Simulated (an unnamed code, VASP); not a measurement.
**SiHC in VASP and in the unnamed code**

```
Si H C
1.0
     3.26294    0.00000    0.00000
    -1.63147    2.82579    0.00000
     0.00000    0.00000    2.86407
Si H C
1 1 1
Cartesian
  0.0000 1.8839 1.4320
  1.6315 0.9419 0.0000
  1.6315 0.9419 1.4320
```

Alike in both runs: functional PBE; k mesh 18 × 18 × 16; occupations gaussian, width 0.1 eV; no spin polarisation.

The unnamed code relaxed the structure, and its values are those at the end. VASP's run is a single point on that final structure, the one shown.

```csv
,VASP,unnamed code
version,VASP 6.6.1,unnamed code
potentials or method,"VASP PAW PBE potentials, release 64 (Si, H, C)","scalar-relativistic, plane waves, PAW"
plane-wave cutoff (eV),520,420
valence electrons in the cell,9,9
```

|  | VASP | unnamed code | unnamed code less VASP |
| --- | --- | --- | --- |
| gap on the k mesh at the Fermi level (eV) | none | none | - |
| pressure (GPa) | -0.1 | 0.0 | +0.10 |

A gap of «none» marks a metal or a gap that the smearing closes. With one functional, cell and mesh, what is left measures potentials, basis and numerics.

How long it took:

|  | VASP | unnamed code |
| --- | --- | --- |
| wall time | not given | 44 s |
| run on | 1 core | 1 thread |
| processor | AMD EPYC 9R45 (Zen 5) | Intel Xeon at 2.7 GHz |
| launch command | `mpirun -np 1 vasp_std > vasp.out` | `dft run input.yaml --threads 1 --pin off --max-ram 2560MiB --backend cpu --events-out ev --progress --plain --runs-dir out` |

Each run was timed once on a shared host, so it is rough. The unnamed code's time covers its whole relaxation, of 4 steps. The unnamed code was a development build.
